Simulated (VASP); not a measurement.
# LiSnF3 (R3m) in VASP: single point with PBE

Aim: the single point of LiSnF3 with PBE.

Everything below comes from runs of VASP 6.6.1. Logs are shortened: lines on timing, memory, paths and dates and some standing lists are left out, and cuts for length are marked.

## 1. The cell of the first run

The structure is trigonal, space group R3m (No. 160). Conventional cell: a = 5.818 Å, b = 5.818 Å, c = 7.496 Å, α = 90.00°, β = 90.00°, γ = 120.00°. Li (site symmetry 3m) has 6 F at 1.93 to 2.35 Å within 2.6 Å. Sn (site symmetry 3m) has 3 F at 2.15 Å within 2.8 Å. Within 2.6 Å of F (site symmetry m) lie 2 Li at 1.93 to 2.35 Å and 1 Sn at 2.15 Å.

## 2. Single point, PBE

Input file INCAR:

```
  ALGO = Normal
  EDIFF = 1E-6
  ENCUT = 1350
  GGA = PE
  GGA_COMPAT = False
  ISIF = 2
  ISMEAR = 0
  LASPH = True
  LCHARG = True
  LELF = True
  LREAL = False
  LVHAR = True
  LWAVE = False
  NBANDS = 27
  NELM = 120
  PREC = Accurate
  SIGMA = 0.02
```

Input file KPOINTS:

```
k-points
0
Gamma
  6 6 6
```

Input file POSCAR:

```
LiSnF3
1.0
    2.9089502511      1.6794832105      2.4986887242
   -2.9089502511      1.6794832105      2.4986887242
    0.0000000000     -3.3589664210      2.4986887242
Li Sn F
1 1 3
Direct
    0.9777097963      0.9777097963      0.9777097963
    0.4020266443      0.4020266443      0.4020266443
    0.0506879803      0.5236536504      0.0506879803
    0.0506879803      0.0506879803      0.5236536504
    0.5236536504      0.0506879803      0.0506879803
```

Potentials or basis: VASP PAW PBE potentials, release 64 (Li_sv, Sn_d, F_h).

Started as:

```sh
$ cat potpaw_PBE.64/Li_sv/POTCAR potpaw_PBE.64/Sn_d/POTCAR potpaw_PBE.64/F_h/POTCAR > POTCAR
$ mpirun -np 1 vasp_std > vasp.out
```

OUTCAR:

```text
EDIFF = 1E-6
   ENCUT = 1350
   GGA = PE
   ISIF = 2
   ISMEAR = 0
   LASPH = True
   LREAL = False
   NELM = 120
   PREC = Accurate

 ion  position               nearest neighbor table
   1  0.978  0.978  0.978-   4 1.93   3 1.93   5 1.93   2 3.18
   2  0.402  0.402  0.402-   4 2.15   3 2.15   5 2.15   1 3.18
   3  0.051  0.524  0.051-   1 1.93   2 2.15
   4  0.051  0.051  0.524-   1 1.93   2 2.15
   5  0.524  0.051  0.051-   1 1.93   2 2.15

  LATTYP: Found a trigonal (rhomboedric) cell.
 ALAT       =     4.1864186076
 COS(alpha) =     0.0343554816

  Lattice vectors:

 A1 = (   2.9089502511,   1.6794832105,   2.4986887242)
 A2 = (  -2.9089502511,   1.6794832105,   2.4986887242)
 A3 = (   0.0000000000,  -3.3589664210,   2.4986887242)

Analysis of symmetry for initial positions (statically):
=====================================================================
 Subroutine PRICEL returns:
 Original cell was already a primitive cell.

 Routine SETGRP: Setting up the symmetry group for a
 trigonal (rhombohedral) supercell.

 Subroutine GETGRP returns: Found  6 space group operations
 (whereof  6 operations were pure point group operations)
 out of a pool of 12 trial point group operations.

The static configuration has the point symmetry C_3v.

Analysis of symmetry for dynamics (positions and initial velocities):
=====================================================================
 Subroutine PRICEL returns:
 Original cell was already a primitive cell.

 Routine SETGRP: Setting up the symmetry group for a
 trigonal (rhombohedral) supercell.

 Subroutine GETGRP returns: Found  6 space group operations
 (whereof  6 operations were pure point group operations)
 out of a pool of 12 trial point group operations.

The dynamic configuration has the point symmetry C_3v.

 Subroutine INISYM returns: Found  6 space group operations
 (whereof  6 operations are pure point group operations),
 and found     1 'primitive' translations

----------------------------------------------------------------------------------------

                                     Primitive cell

  volume of cell :      73.2446

  direct lattice vectors                    reciprocal lattice vectors
     2.908950251  1.679483210  2.498688724     0.171883311  0.099236876  0.133403305
    -2.908950251  1.679483210  2.498688724    -0.171883311  0.099236876  0.133403305
     0.000000000 -3.358966421  2.498688724     0.000000000 -0.198473751  0.133403305

  length of vectors
     4.186418608  4.186418608  4.186418608     0.239140694  0.239140694  0.239140694

  position of ions in fractional coordinates (direct lattice)
     0.977709796  0.977709796  0.977709796
     0.402026644  0.402026644  0.402026644
     0.050687980  0.523653650  0.050687980
     0.050687980  0.050687980  0.523653650
     0.523653650  0.050687980  0.050687980

  ion indices of the primitive-cell ions
   primitive index   ion index
                 1           1
                 2           2
                 3           3
                 4           4
                 5           5

----------------------------------------------------------------------------------------

 KPOINTS: k-points

Automatic generation of k-mesh.
 Grid dimensions read from file:
 generate k-points for:    6    6    6

 Generating k-lattice:

  Cartesian coordinates                     Fractional coordinates (reciprocal lattice)
     0.028647218  0.016539479  0.022233884     0.166666667 -0.000000000  0.000000000
    -0.028647218  0.016539479  0.022233884    -0.000000000  0.166666667  0.000000000
     0.000000000 -0.033078959  0.022233884     0.000000000  0.000000000  0.166666667

  Length of vectors
     0.039856782  0.039856782  0.039856782

  Shift w.r.t. Gamma in fractional coordinates (k-lattice)
     0.000000000  0.000000000  0.000000000

 Subroutine IBZKPT returns following result:
 ===========================================

 Found     32 irreducible k-points:

 Following reciprocal coordinates:
            Coordinates               Weight
  0.000000  0.000000  0.000000      1.000000
  0.166667 -0.000000  0.000000      6.000000
  0.333333  0.000000  0.000000      6.000000
  0.500000 -0.000000  0.000000      3.000000
  0.166667  0.166667  0.000000      6.000000
  0.333333  0.166667 -0.000000     12.000000
[... 16 lines left out ...]
  0.500000  0.500000  0.166667      6.000000
 -0.333333  0.500000  0.166667     12.000000
 [... further k-points ...]
   k-points           NKPTS =     32   k-points in BZ     NKDIM =     32   number of bands    NBANDS=     27
   number of dos      NEDOS =    301   number of ions     NIONS =      5
   total plane-waves  NPLWV = 125000
   dimension x,y,z NGX =    50 NGY =   50 NGZ =   50
   dimension x,y,z NGXF=   100 NGYF=  100 NGZF=  100
   ions per type =               1   1   3
   NGX,Y,Z   is equivalent  to a cutoff of  19.86, 19.86, 19.86 a.u.
   NGXF,Y,Z  is equivalent  to a cutoff of  39.71, 39.71, 39.71 a.u.
 SYSTEM =  unknown system
   PREC   = accura    normal or accurate (medium, high low for compatibility)
   ISTART =      0    job   : 0-new  1-cont  2-samecut
   ICHARG =      2    charge: 1-file 2-atom 10-const
   ISPIN  =      1    spin polarized calculation?
   LNONCOLLINEAR =      F non collinear calculations
   LSORBIT =      F    spin-orbit coupling
   LASPH  =      T    aspherical Exc in radial PAW
   ENCUT  = 1350.0 eV  99.22 Ry    9.96 a.u.  12.54 12.54 12.54*2*pi/ulx,y,z
   NELM   =    120;   NELMIN=  2; NELMDL= -5     # of ELM steps
   EDIFF  = 0.1E-05   stopping-criterion for ELM
   LREAL  =      F    real-space projection
   EDIFFG = 0.1E-04   stopping-criterion for IOM
   NSW    =      0    number of steps for IOM
   IBRION =     -1    ionic relax: 0-MD 1-quasi-New 2-CG
   NFREE  =      0    steps in history (QN), initial steepest desc. (CG)
   ISIF   =      2    stress and relaxation
   ISYM   =      2    0-nonsym 1-usesym 2-fastsym
   POTIM  = 0.5000    time-step for ionic-motion
   TEBEG  =    0.0;   TEEND  =   0.0 temperature during run
   PSTRESS=    0.0 pullay stress
   NELECT =      38.0000    total number of electrons
   NUPDOWN=      -1.0000    fix difference up-down
   EMIN   =  10.00;   EMAX   =-10.00  energy-range for DOS
   EFERMI =   0.00;   METHOD = LEGACY
   ISMEAR =     0;   SIGMA  =   0.02  broadening in eV -4-tet -1-fermi 0-gaus
   EFERMI_NEDOS =   21; number of points for ismear=-14 and -15
   IALGO  =     38    algorithm
   IMIX   =      4    mixing-type and parameters
     AMIX     =   0.40;   BMIX     =  1.00
     AMIX_MAG =   1.60;   BMIX_MAG =  1.00
  volume/ion in A,a.u.               =      14.65        98.86
  Fermi-wavevector in a.u.,A,eV,Ry     =   1.315460  2.485859 23.543990  1.730434
  Thomas-Fermi vector in A             =   2.445641
   LORBIT       =      0    0 simple, 1 ext, 2 COOP (PROOUT), +10 PAW based schemes
   GGA     = PE    functional components
   LHFCALC =     F    Hartree Fock is set to
   AEXX    =    0.0000 exact exchange contribution
   IVDW    =     0    specifies the selected vdW correction
   LEPSILON=     F    determine dielectric tensor
   LRPA    =     F    only Hartree local field effects (RPA)
 non-spin polarized calculation
 Gauss-broadening in eV      SIGMA  =   0.02
  energy-cutoff  :     1350.00
  volume of cell :       73.24
 maximum number of plane-waves:      8283
   NGX = 25   NGY = 25   NGZ = 25

 number of electron      38.0000002 magnetization

 Free energy of the ion-electron system (eV)
  ---------------------------------------------------
  ext. energy  EPLUGINS =         0.00000000
  ---------------------------------------------------
  free energy    TOTEN  =       -23.88968420 eV

  energy without entropy =      -23.88968420  energy(sigma->0) =      -23.88968420

 E-fermi :   1.7262     XC(G=0):  -9.0933

 val. band max:        1.5814428417   @ k =   0.5000   0.5000   0.0000
 cond. band min:       5.4794319762   @ k =   0.5000  -0.0000   0.0000
 fundamental gap:      3.8979891345
 Fermi energy:         1.7261637962

 k-point     1 :       0.0000    0.0000    0.0000
  band No.  band energies     occupation
      1     -41.3186      2.00000
      2     -20.2792      2.00000
      3     -19.9362      2.00000
      4     -19.9362      2.00000
      5     -17.9756      2.00000
      6     -17.9756      2.00000
[... 19 lines left out ...]
     26      13.4972      0.00000
     27      15.7636      0.00000

 k-point     2 :       0.1667   -0.0000    0.0000
  band No.  band energies     occupation
      1     -41.3185      2.00000
      2     -20.2571      2.00000
      3     -19.9545      2.00000
      4     -19.9421      2.00000
      5     -17.9747      2.00000
      6     -17.9720      2.00000
[... 19 lines left out ...]
     26      13.7844      0.00000
     27      15.3028      0.00000

 k-point     3 :       0.3333    0.0000    0.0000
  band No.  band energies     occupation
      1     -41.3183      2.00000
      2     -20.2010      2.00000
      3     -20.0028      2.00000
      4     -19.9539      2.00000
      5     -17.9729      2.00000
      6     -17.9646      2.00000
[... 19 lines left out ...]
     26      14.7808      0.00000
     27      14.7872      0.00000

 k-point     4 :       0.5000   -0.0000    0.0000
  band No.  band energies     occupation
      1     -41.3181      2.00000
      2     -20.1573      2.00000
      3     -20.0427      2.00000
      4     -19.9597      2.00000
      5     -17.9720      2.00000
      6     -17.9607      2.00000
[... 19 lines left out ...]
     26      14.4921      0.00000
     27      14.6096      0.00000
[... 516 lines left out ...]
      4     -19.9749      2.00000
      5     -17.9664      2.00000
      6     -17.9612      2.00000
[... 19 lines left out ...]
     26      14.4180      0.00000
     27      15.0889      0.00000

 k-point    23 :       0.5000    0.5000    0.1667
  band No.  band energies     occupation
      1     -41.3175      2.00000
      2     -20.0724      2.00000
      3     -20.0636      2.00000
      4     -20.0390      2.00000
      5     -17.9575      2.00000
      6     -17.9499      2.00000
[... 19 lines left out ...]
     26      14.8907      0.00000
     27      15.1352      0.00000

 k-point    24 :      -0.3333    0.5000    0.1667
  band No.  band energies     occupation
      1     -41.3177      2.00000
      2     -20.1094      2.00000
      3     -20.0568      2.00000
      4     -20.0054      2.00000
      5     -17.9595      2.00000
      6     -17.9530      2.00000
[... 19 lines left out ...]
     26      14.8062      0.00000
     27      15.2287      0.00000

 [... further k-points ...]

------------------------ aborting loop because EDIFF is reached ----------------------------------------

  FORCE on cell =-STRESS in cart. coord.  units (eV):
  Direction    XX          YY          ZZ          XY          YZ          ZX
  --------------------------------------------------------------------------------------
  -------------------------------------------------------------------------------------
  Total       -0.1071795     -0.1071795     -0.0418322      0.0000000      0.0000000      0.0000000
  in kB       -2.3444816     -2.3444816     -0.9150516      0.0000000      0.0000000      0.0000000
  external PRESSURE =      -1.8680050 kB  Pullay stress =       0.0000000 kB

 VOLUME and BASIS-vectors are now :
 -----------------------------------------------------------------------------
  energy-cutoff  :     1350.00
  volume of cell :       73.24
      direct lattice vectors                 reciprocal lattice vectors
     2.908950251  1.679483210  2.498688724     0.171883311  0.099236876  0.133403305
    -2.908950251  1.679483210  2.498688724    -0.171883311  0.099236876  0.133403305
     0.000000000 -3.358966421  2.498688724     0.000000000 -0.198473751  0.133403305

 POSITION                                       TOTAL-FORCE (eV/Angst)
 -----------------------------------------------------------------------------------
      0.00000      0.00000      7.32898         0.000000      0.000000      0.000928
      0.00000      0.00000      3.01362         0.000000      0.000000      0.086361
     -1.37583      0.79434      1.56175        -0.027056      0.015621     -0.029096
      0.00000     -1.58868      1.56175         0.000000     -0.031241     -0.029096
      1.37583      0.79434      1.56175         0.027056      0.015621     -0.029096
 -----------------------------------------------------------------------------------
    total drift:                               -0.000000      0.000002     -0.001436

  FREE ENERGIE OF THE ION-ELECTRON SYSTEM (eV)
  ---------------------------------------------------
  free  energy   TOTEN  =       -23.8896842008 eV

  energy  without entropy=      -23.8896842008  energy(sigma->0) =      -23.88968420
```

Wall time 2.3 min (1 thread of Intel Xeon Platinum 8559C (Emerald Rapids), shared host); peak memory 0.5 GiB.

Results:

* Free energy: -23.8897 eV
* Pressure: -0.2 GPa
* Largest force: 0.086 eV/Å
* Band gap on the k mesh: 3.90 eV (least direct gap 4.16 eV)

Forces on the atoms (eV/Å):
```
Li   0.000  0.000  0.001
Sn   0.000  0.000  0.086
F   -0.027  0.016 -0.029
F    0.000 -0.031 -0.029
F    0.027  0.016 -0.029
```

Stress tensor (GPa, compression positive):
```
-0.23  0.00  0.00
 0.00 -0.23  0.00
 0.00  0.00 -0.09
```

Caveat: spin-orbit coupling is left out, which moves the levels of the heavy elements.
